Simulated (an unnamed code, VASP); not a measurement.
Si in VASP and in the unnamed code

```
Si
1.0
     0.00000    2.71535    2.71535
     2.71535    0.00000    2.71535
     2.71535    2.71535    0.00000
Si
2
Direct
  0.50000 0.50000 0.50000
  0.75000 0.75000 0.75000
```

Alike in both runs: task relaxation of cell and atoms; functional LDA; k mesh 6 × 6 × 6; occupations fermi-dirac, width 0.05 eV; no spin polarisation.

|  | VASP | unnamed code |
| --- | --- | --- |
| version | VASP 6.6.1 | unnamed code |
| potentials or method | VASP PAW LDA potentials, release 64 (Si), cutoff 500 eV | plane waves (420 eV) with PAW (set soft_1), scalar-relativistic |
| valence electrons in the cell | 8 | 8 |

```tsv
	VASP	unnamed code	unnamed code less VASP
relaxed volume (Å³/atom)	19.73	19.72	-0.013
relaxed cell length with the largest relative difference (Å)	3.821	3.820	-0.0009
```

LDA's correlation is that of Perdew and Zunger in VASP and of Perdew and Wang (1992) in the unnamed code.

Cost of the runs:

- unnamed code: 1.1 s of wall time on 2 threads of an Arm Neoverse V1, started by `dft run input.yaml --threads 2 --pin off --max-ram 5120MiB --backend cpu --events-out ev --progress --plain --runs-dir out`.

Each time is that of a single run on a host shared with other jobs, which can slow it. The unnamed code's time covers its whole relaxation, of 4 steps. The unnamed code was a development build.
